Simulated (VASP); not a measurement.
Write the native input for VASP 6.6.1 that does the following.

| Item | Value |
| --- | --- |
| Task | single point |
| Functional | PBE |
| Potentials or basis | VASP PAW PBE potentials, release 64 (Mg, Se) |
| Cutoff | 600 eV |
| k mesh | 12 × 12 × 6 |
| Occupations | gaussian, width 0.02 eV |
| Spin | no spin polarisation |
| Dipole correction | no |
| Further INCAR settings | ALGO = Normal; EDIFF = 1e-06; NBANDS = 16 |

The structure of MgSe lies in POSCAR:

```
MgSe
1.0
    3.8115279309      0.0000000000      0.0000000000
   -1.9057639655      3.3008800154      0.0000000000
    0.0000000000      0.0000000000      6.9499281375
Mg Se
2 2
Direct
    0.3333333333      0.6666666667      0.2500000000
    0.6666666667      0.3333333333      0.7500000000
    0.0000000000      0.0000000000      0.0000000000
    0.0000000000      0.0000000000      0.5000000000
```

The cell was generated, and may not be a known phase.

These files were run (other wordings do the same):

INCAR

```
ALGO = Normal
EDIFF = 1E-6
ENCUT = 600
GGA = PE
GGA_COMPAT = False
ISIF = 2
ISMEAR = 0
LASPH = True
LCHARG = False
LREAL = False
LWAVE = False
NBANDS = 16
NELM = 120
PREC = Accurate
SIGMA = 0.02
```

KPOINTS

```
k-points
0
Gamma
  12 12 6
```

Potentials or basis: VASP PAW PBE potentials, release 64 (Mg, Se).

Run with:

```console
$ cat potpaw_PBE.64/Mg/POTCAR potpaw_PBE.64/Se/POTCAR > POTCAR
$ mpirun -np 1 vasp_std > vasp.out
```

Results of the run:

| Item | Value |
| --- | --- |
| Pressure | -0.1 GPa |
| Band gap on the k mesh | 0.35 eV (least direct gap 0.46 eV) |

Caveat: semilocal functionals underestimate gaps, and a narrow one can read as zero.

Wall time 95 s on 1 thread of AMD EPYC 7R43 64-Core Processor (Zen 3) (shared host), peak memory 0.26 GiB.
